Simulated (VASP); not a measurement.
# AlCu3 (Pm-3m) in VASP: notebook

AlCu3 is run at these levels: r2SCAN; tasks: single point, relaxation of volume and atoms at fixed shape.

Everything below comes from runs of VASP 6.6.1. Logs are shortened: lines on timing, memory, paths and dates and some standing lists are left out, and cuts for length are marked.

**1. The cell of the first run**

The structure is cubic, space group Pm-3m (No. 221). Conventional cell: a = 3.641 Å, b = 3.641 Å, c = 3.641 Å, α = 90.00°, β = 90.00°, γ = 90.00°. Within 3.4 Å of Al (site symmetry m-3m) lie 12 Cu at 2.57 Å. Within 3.4 Å of Cu (site symmetry 4/mmm) lie 4 Al at 2.57 Å and 8 Cu at 2.57 Å.

**2. Single point, r2SCAN**

Contents of POSCAR:

```
AlCu3
1.0
    3.6414333530      0.0000000000      0.0000000000
    0.0000000000      3.6414333530      0.0000000000
    0.0000000000      0.0000000000      3.6414333530
Al Cu
1 3
Direct
    0.0000000000      0.0000000000      0.0000000000
    0.5000000000      0.5000000000      0.0000000000
    0.5000000000      0.0000000000      0.5000000000
    0.0000000000      0.5000000000      0.5000000000
```

Contents of INCAR.step1:

```
SYSTEM = AlCu3
  ALGO = Normal
  EDIFF = 1E-4
  ENCUT = 520
  GGA = PE
  ISMEAR = -1
  LASPH = .TRUE.
  LCHARG = .FALSE.
  LREAL = .FALSE.
  LWAVE = .TRUE.
  NBANDS = 26
  NELM = 100
  PREC = Accurate
  SIGMA = 0.1
```

Contents of INCAR.step2:

```
SYSTEM = AlCu3
  ALGO = Normal
  EDIFF = 1E-6
  ENCUT = 520
  ISIF = 2
  ISMEAR = -1
  ISTART = 1
  LASPH = .TRUE.
  LCHARG = .TRUE.
  LELF = .TRUE.
  LMIXTAU = .TRUE.
  LREAL = .FALSE.
  LVHAR = .TRUE.
  LWAVE = .FALSE.
  METAGGA = R2SCAN
  NBANDS = 26
  NELM = 100
  PREC = Accurate
  SIGMA = 0.1
```

Contents of KPOINTS:

```
k-points
0
G
  7 7 7
  0 0 0
```

Potentials or basis: VASP PAW PBE potentials, release 64 (Al, Cu).

The run is started by

```
> cat potpaw_PBE.64/Al/POTCAR potpaw_PBE.64/Cu/POTCAR > POTCAR
> cp INCAR.step1 INCAR
> mpirun -np 1 vasp_std > vasp.out
> cp INCAR.step2 INCAR
> mpirun -np 1 vasp_std > vasp.out
```

OUTCAR:

```text
SYSTEM = AlCu3
   EDIFF = 1E-6
   ENCUT = 520
   ISIF = 2
   ISMEAR = -1
   ISTART = 1
   LASPH = .TRUE.
   LREAL = .FALSE.
   METAGGA = R2SCAN
   NELM = 100
   PREC = Accurate

 ion  position               nearest neighbor table
   1  0.000  0.000  0.000-   2 2.57   3 2.57   4 2.57   3 2.57   4 2.57   2 2.57   4 2.57   4 2.57
                             2 2.57   3 2.57   3 2.57   2 2.57
   2  0.500  0.500  0.000-   1 2.57   3 2.57   4 2.57   3 2.57   4 2.57   1 2.57   3 2.57   3 2.57
                             1 2.57   4 2.57   4 2.57   1 2.57
   3  0.500  0.000  0.500-   1 2.57   2 2.57   4 2.57   1 2.57   2 2.57   2 2.57   4 2.57   2 2.57
                             1 2.57   4 2.57   1 2.57   4 2.57
   4  0.000  0.500  0.500-   1 2.57   2 2.57   3 2.57   1 2.57   2 2.57   1 2.57   3 2.57   1 2.57
                             2 2.57   3 2.57   2 2.57   3 2.57

  LATTYP: Found a simple cubic cell.
 ALAT       =     3.6414333530

  Lattice vectors:

 A1 = (   3.6414333530,   0.0000000000,   0.0000000000)
 A2 = (   0.0000000000,   3.6414333530,   0.0000000000)
 A3 = (   0.0000000000,   0.0000000000,   3.6414333530)

Analysis of symmetry for initial positions (statically):
=====================================================================
 Subroutine PRICEL returns:
 Original cell was already a primitive cell.

 Routine SETGRP: Setting up the symmetry group for a
 simple cubic supercell.

 Subroutine GETGRP returns: Found 48 space group operations
 (whereof 48 operations were pure point group operations)
 out of a pool of 48 trial point group operations.

The static configuration has the point symmetry O_h .

Analysis of symmetry for dynamics (positions and initial velocities):
=====================================================================
 Subroutine PRICEL returns:
 Original cell was already a primitive cell.

 Routine SETGRP: Setting up the symmetry group for a
 simple cubic supercell.

 Subroutine GETGRP returns: Found 48 space group operations
 (whereof 48 operations were pure point group operations)
 out of a pool of 48 trial point group operations.

The dynamic configuration has the point symmetry O_h .

 Subroutine INISYM returns: Found 48 space group operations
 (whereof 48 operations are pure point group operations),
 and found     1 'primitive' translations

----------------------------------------------------------------------------------------

                                     Primitive cell

  volume of cell :      48.2855
[... 88 lines left out ...]
   EDIFF  = 0.1E-05   stopping-criterion for ELM
   LREAL  =      F    real-space projection
   EDIFFG = 0.1E-04   stopping-criterion for IOM
   NSW    =      0    number of steps for IOM
   IBRION =     -1    ionic relax: 0-MD 1-quasi-New 2-CG
   NFREE  =      0    steps in history (QN), initial steepest desc. (CG)
   ISIF   =      2    stress and relaxation
   ISYM   =      2    0-nonsym 1-usesym 2-fastsym
   POTIM  = 0.5000    time-step for ionic-motion
   TEBEG  =    0.0;   TEEND  =   0.0 temperature during run
   PSTRESS=    0.0 pullay stress
   NELECT =      36.0000    total number of electrons
   NUPDOWN=      -1.0000    fix difference up-down
   EMIN   =  10.00;   EMAX   =-10.00  energy-range for DOS
   EFERMI =   0.00;   METHOD = LEGACY
   ISMEAR =    -1;   SIGMA  =   0.10  broadening in eV -4-tet -1-fermi 0-gaus
   EFERMI_NEDOS =   21; number of points for ismear=-14 and -15
   IALGO  =     38    algorithm
   IMIX   =      4    mixing-type and parameters
     AMIX     =   0.40;   BMIX     =  1.00
     AMIX_MAG =   1.60;   BMIX_MAG =  1.00
  volume/ion in A,a.u.               =      12.07        81.46
  Fermi-wavevector in a.u.,A,eV,Ry     =   1.484465  2.805232 29.982293  2.203636
  Thomas-Fermi vector in A             =   2.597998
   LORBIT       =      0    0 simple, 1 ext, 2 COOP (PROOUT), +10 PAW based schemes
   METAGGA = R2SCAN    functional components
   LHFCALC =     F    Hartree Fock is set to
   AEXX    =    0.0000 exact exchange contribution
   IVDW    =     0    specifies the selected vdW correction
   LEPSILON=     F    determine dielectric tensor
   LRPA    =     F    only Hartree local field effects (RPA)
 non-spin polarized calculation
  energy-cutoff  :      520.00
  volume of cell :       48.29
 maximum number of plane-waves:      1328
 NGX is ok and might be reduce to    28

 number of electron      36.0000006 magnetization

 Free energy of the ion-electron system (eV)
  ---------------------------------------------------
  ext. energy  EPLUGINS =         0.00000000
  ---------------------------------------------------
  free energy    TOTEN  =       -40.02291992 eV

  energy without entropy =      -40.00421216  energy(sigma->0) =      -40.01356604

 E-fermi :   8.5274     XC(G=0): -13.3373

 val. band max:        8.2268873130   @ k =   0.4286   0.2857   0.2857
 cond. band min:       8.6540378117   @ k =   0.2857   0.1429   0.0000
 fundamental gap:      0.4271504988
 Fermi energy:         8.5274116880

 k-point     1 :       0.0000    0.0000    0.0000
  band No.  band energies     occupation
      1      -2.6343      2.00000
      2       2.9501      2.00000
      3       3.5153      2.00000
      4       3.5153      2.00000
      5       3.8243      2.00000
      6       3.8243      2.00000
[... 569 lines left out ...]
     25      24.4229      0.00000
     26      26.0199      0.00000

------------------------ aborting loop because EDIFF is reached ----------------------------------------

  FORCE on cell =-STRESS in cart. coord.  units (eV):
  Direction    XX          YY          ZZ          XY          YZ          ZX
  --------------------------------------------------------------------------------------
  -------------------------------------------------------------------------------------
  Total        0.0967732      0.0967732      0.0967732     -0.0000000      0.0000000      0.0000000
  in kB        3.2110599      3.2110599      3.2110599     -0.0000000      0.0000000      0.0000000
  external PRESSURE =       3.2110599 kB  Pullay stress =       0.0000000 kB

 VOLUME and BASIS-vectors are now :
 -----------------------------------------------------------------------------
  energy-cutoff  :      520.00
  volume of cell :       48.29
      direct lattice vectors                 reciprocal lattice vectors
     3.641433353  0.000000000  0.000000000     0.274617136  0.000000000  0.000000000
     0.000000000  3.641433353  0.000000000     0.000000000  0.274617136  0.000000000
     0.000000000  0.000000000  3.641433353     0.000000000  0.000000000  0.274617136

 POSITION                                       TOTAL-FORCE (eV/Angst)
 -----------------------------------------------------------------------------------
      0.00000      0.00000      0.00000         0.000000      0.000000      0.000000
      1.82072      1.82072      0.00000         0.000000      0.000000      0.000000
      1.82072      0.00000      1.82072         0.000000      0.000000      0.000000
      0.00000      1.82072      1.82072         0.000000      0.000000      0.000000
 -----------------------------------------------------------------------------------
    total drift:                                0.000000      0.000000      0.000000

  FREE ENERGIE OF THE ION-ELECTRON SYSTEM (eV)
  ---------------------------------------------------
  free  energy   TOTEN  =       -40.0229199228 eV

  energy  without entropy=      -40.0042121619  energy(sigma->0) =      -40.01356604
```

OSZICAR.step1:

```text
N       E                     dE             d eps       ncg     rms          rms(c)
DAV:   1     0.234407100727E+03    0.23441E+03   -0.15850E+04  1136   0.216E+03
DAV:   2    -0.491527573433E+01   -0.23932E+03   -0.22854E+03  1046   0.336E+02
DAV:   3    -0.195231866458E+02   -0.14608E+02   -0.14031E+02  1206   0.124E+02
DAV:   4    -0.198516044882E+02   -0.32842E+00   -0.32762E+00  1558   0.203E+01
DAV:   5    -0.198572139553E+02   -0.56095E-02   -0.56089E-02  1618   0.217E+00    0.171E+01
DAV:   6    -0.188036680077E+02    0.10535E+01   -0.41535E+01  1224   0.160E+02    0.113E+01
DAV:   7    -0.157000594406E+02    0.31036E+01   -0.10372E+01  1258   0.750E+01    0.889E-01
DAV:   8    -0.156855074349E+02    0.14552E-01   -0.42692E-01  1518   0.102E+01    0.130E+00
DAV:   9    -0.156561239649E+02    0.29383E-01   -0.61328E-02  1270   0.573E+00    0.536E-02
DAV:  10    -0.156563524821E+02   -0.22852E-03   -0.26863E-03  1434   0.761E-01    0.644E-02
DAV:  11    -0.156562891453E+02    0.63337E-04   -0.30487E-04   996   0.385E-01
   1 F= -.15656289E+02 E0= -.15645797E+02  d E =-.209838E-01
```

It took 58 s on 1 thread of Intel Xeon 6975P-C (Granite Rapids), shared host; peak memory 0.17 GiB.

What came out:

| Quantity | Value |
| --- | --- |
| Free energy | -40.0229 eV |
| Pressure | 0.3 GPa |
| Band gap on the k mesh | zero (bands 18 and 19 overlap by 4.76 eV) |

Caveat: the PAW data sets were made with another functional, which shifts forces and pressure a little.

**3. Relaxation of volume and atoms at fixed shape, r2SCAN**

This run uses another cell than the first one, of 12.03 Å³/atom.

Contents of POSCAR:

```
AlCu3
1.0
    3.6373766700      0.0000000000      0.0000000000
    0.0000000000      3.6373766700      0.0000000000
    0.0000000000      0.0000000000      3.6373766700
Al Cu
1 3
Direct
    0.0000000000      0.0000000000      0.0000000000
    0.5000000014      0.5000000014      0.0000000000
    0.5000000014      0.0000000000      0.5000000014
    0.0000000000      0.5000000014      0.5000000014
```

Contents of INCAR.step1:

```
ALGO = Normal
EDIFF = 1E-4
ENCUT = 600
GGA = PE
ISMEAR = -1
LASPH = True
LCHARG = False
LREAL = False
LWAVE = True
NELM = 100
PREC = Accurate
SIGMA = 0.1
```

Contents of INCAR.step2:

```
ALGO = Normal
EDIFF = 1E-6
EDIFFG = -0.02
ENCUT = 600
IBRION = 2
ISIF = 8
ISMEAR = -1
ISTART = 1
LASPH = True
LCHARG = False
LMIXTAU = True
LREAL = False
LWAVE = False
METAGGA = R2SCAN
NELM = 100
NSW = 80
PREC = Accurate
SIGMA = 0.1
```

Contents of KPOINTS:

```
k-points
0
Gamma
  7 7 7
```

Potentials or basis: VASP PAW PBE potentials, release 64 (Al, Cu).

The run is started by

```
> cat potpaw_PBE.64/Al/POTCAR potpaw_PBE.64/Cu/POTCAR > POTCAR
> cp INCAR.step1 INCAR
> mpirun -np 1 vasp_std > vasp.out
> cp INCAR.step2 INCAR
> mpirun -np 1 vasp_std > vasp.out
```

OUTCAR:

```text
EDIFF = 1E-6
   EDIFFG = -0.02
   ENCUT = 600
   IBRION = 2
   ISIF = 8
   ISMEAR = -1
   ISTART = 1
   LASPH = True
   LREAL = False
   METAGGA = R2SCAN
   NELM = 100
   NSW = 80
   PREC = Accurate

 ion  position               nearest neighbor table
   1  0.000  0.000  0.000-   2 2.57   3 2.57   4 2.57   4 2.57   3 2.57   4 2.57   2 2.57   3 2.57
                             2 2.57   3 2.57   4 2.57   2 2.57
   2  0.500  0.500  0.000-   1 2.57   3 2.57   4 2.57   4 2.57   3 2.57   1 2.57   3 2.57   1 2.57
                             4 2.57   3 2.57   4 2.57   1 2.57
   3  0.500  0.000  0.500-   1 2.57   2 2.57   4 2.57   4 2.57   2 2.57   1 2.57   2 2.57   1 2.57
                             4 2.57   2 2.57   4 2.57   1 2.57
   4  0.000  0.500  0.500-   1 2.57   2 2.57   3 2.57   3 2.57   2 2.57   1 2.57   2 2.57   1 2.57
                             3 2.57   3 2.57   2 2.57   1 2.57

  LATTYP: Found a simple cubic cell.
 ALAT       =     3.6373766700

  Lattice vectors:

 A1 = (   3.6373766700,   0.0000000000,   0.0000000000)
 A2 = (   0.0000000000,   3.6373766700,   0.0000000000)
 A3 = (   0.0000000000,   0.0000000000,   3.6373766700)

Analysis of symmetry for initial positions (statically):
=====================================================================
 Subroutine PRICEL returns:
 Original cell was already a primitive cell.

 Routine SETGRP: Setting up the symmetry group for a
 simple cubic supercell.

 Subroutine GETGRP returns: Found 48 space group operations
 (whereof 48 operations were pure point group operations)
 out of a pool of 48 trial point group operations.

The static configuration has the point symmetry O_h .

Analysis of symmetry for dynamics (positions and initial velocities):
=====================================================================
 Subroutine PRICEL returns:
 Original cell was already a primitive cell.

 Routine SETGRP: Setting up the symmetry group for a
 simple cubic supercell.

 Subroutine GETGRP returns: Found 48 space group operations
 (whereof 48 operations were pure point group operations)
 out of a pool of 48 trial point group operations.

[... 109 lines left out ...]
   PSTRESS=    0.0 pullay stress
   NELECT =      36.0000    total number of electrons
   NUPDOWN=      -1.0000    fix difference up-down
   EMIN   =  10.00;   EMAX   =-10.00  energy-range for DOS
   EFERMI =   0.00;   METHOD = LEGACY
   ISMEAR =    -1;   SIGMA  =   0.10  broadening in eV -4-tet -1-fermi 0-gaus
   EFERMI_NEDOS =   21; number of points for ismear=-14 and -15
   IALGO  =     38    algorithm
   IMIX   =      4    mixing-type and parameters
     AMIX     =   0.40;   BMIX     =  1.00
     AMIX_MAG =   1.60;   BMIX_MAG =  1.00
  volume/ion in A,a.u.               =      12.03        81.19
  Fermi-wavevector in a.u.,A,eV,Ry     =   1.486121  2.808361 30.049207  2.208554
  Thomas-Fermi vector in A             =   2.599447
   LORBIT       =      0    0 simple, 1 ext, 2 COOP (PROOUT), +10 PAW based schemes
   METAGGA = R2SCAN    functional components
   LHFCALC =     F    Hartree Fock is set to
   AEXX    =    0.0000 exact exchange contribution
   IVDW    =     0    specifies the selected vdW correction
   LEPSILON=     F    determine dielectric tensor
   LRPA    =     F    only Hartree local field effects (RPA)
 conjugate gradient relaxation of ions
 non-spin polarized calculation
  energy-cutoff  :      600.00
  volume of cell :       48.12
 maximum number of plane-waves:      1622
 NGX is ok and might be reduce to    30

--------------------------------------- Ionic step        1  -------------------------------------------

 number of electron      35.9999979 magnetization

 Free energy of the ion-electron system (eV)
  ---------------------------------------------------
  ext. energy  EPLUGINS =         0.00000000
  ---------------------------------------------------
  free energy    TOTEN  =       -40.02366201 eV

  energy without entropy =      -40.00504826  energy(sigma->0) =      -40.01435513

------------------------ aborting loop because EDIFF is reached ----------------------------------------

  FORCE on cell =-STRESS in cart. coord.  units (eV):
  Direction    XX          YY          ZZ          XY          YZ          ZX
  --------------------------------------------------------------------------------------
  -------------------------------------------------------------------------------------
  Total        0.2705498      0.2705498      0.2705498      0.0000000     -0.0000000     -0.0000000
  in kB        9.0072652      9.0072652      9.0072652      0.0000000     -0.0000000     -0.0000000
  external PRESSURE =       9.0072652 kB  Pullay stress =       0.0000000 kB
[... 63 lines left out ...]
--------------------------------------- Ionic step        3  -------------------------------------------

 number of electron      35.9999980 magnetization

 Free energy of the ion-electron system (eV)
  ---------------------------------------------------
  ext. energy  EPLUGINS =         0.00000000
  ---------------------------------------------------
  free energy    TOTEN  =       -40.02435536 eV

  energy without entropy =      -40.00558354  energy(sigma->0) =      -40.01496945

 E-fermi :   8.4990     XC(G=0): -13.3235

 val. band max:        8.2001450548   @ k =   0.4286   0.2857   0.2857
 cond. band min:       8.6250737638   @ k =   0.2857   0.1429   0.0000
 fundamental gap:      0.4249287090
 Fermi energy:         8.4990180253

 k-point     1 :       0.0000    0.0000    0.0000
  band No.  band energies     occupation
      1      -2.6444      2.00000
      2       2.9363      2.00000
      3       3.4999      2.00000
      4       3.4999      2.00000
      5       3.8079      2.00000
      6       3.8079      2.00000
[... 520 lines left out ...]
  FREE ENERGIE OF THE ION-ELECTRON SYSTEM (eV)
  ---------------------------------------------------
  free  energy   TOTEN  =       -40.0243553622 eV

  energy  without entropy=      -40.0055835367  energy(sigma->0) =      -40.01496945

 reached required accuracy - stopping structural energy minimisation
```

OUTCAR.step1:

```text
EDIFF = 1E-4
   ENCUT = 600
   GGA = PE
   ISMEAR = -1
   LASPH = True
   LREAL = False
[... 724 lines left out ...]
      1.81869      1.81869      0.00000         0.000000      0.000000      0.000000
      1.81869      0.00000      1.81869         0.000000      0.000000      0.000000
      0.00000      1.81869      1.81869         0.000000      0.000000      0.000000
 -----------------------------------------------------------------------------------
    total drift:                               -0.000002     -0.000002     -0.000002

  FREE ENERGIE OF THE ION-ELECTRON SYSTEM (eV)
  ---------------------------------------------------
  free  energy   TOTEN  =       -15.6504628985 eV

  energy  without entropy=      -15.6295803248  energy(sigma->0) =      -15.64002161
```

Wall time 2.2 min (1 thread of Intel Xeon 6975P-C (Granite Rapids), shared host); peak memory 0.18 GiB.

Results:

- Free energy: -40.0244 eV
- Relaxed volume: 12.10 Å³/atom
- Relaxed cell: a = 3.644 Å, b = 3.644 Å, c = 3.644 Å, α = 90.00°, β = 90.00°, γ = 90.00°
- Space group after relaxing (to 0.1 Å): Pm-3m (No. 221)
- Energy gained by relaxing: 0.2 meV/atom
- Ionic steps: 3
- Pressure after relaxing: 0.0 GPa
- Band gap on the k mesh: zero (bands 18 and 19 overlap by 4.75 eV)

Step by step:
| step | energy change (eV) | largest force (eV/Å) | pressure (GPa) | volume (Å³) |
| --- | --- | --- | --- | --- |
| 1 | 0.0000 | 0.0000 | 0.90 | 48.12 |
| 2 | -0.0003 | 0.0000 | -0.80 | 48.60 |
| 3 | -0.0007 | 0.0000 | 0.02 | 48.39 |

Final structure:
```
CELL_PARAMETERS angstrom
3.64418 0.00000 0.00000
0.00000 3.64418 0.00000
0.00000 0.00000 3.64418
ATOMIC_POSITIONS crystal
Al 0.00000 0.00000 0.00000
Cu 0.50000 0.50000 0.00000
Cu 0.50000 0.00000 0.50000
Cu 0.00000 0.50000 0.50000
```

Caveat: the PAW data sets were made with another functional, which shifts forces and pressure a little.

The gap in the log of VASP goes by the Fermi energy; the results here count the filled bands.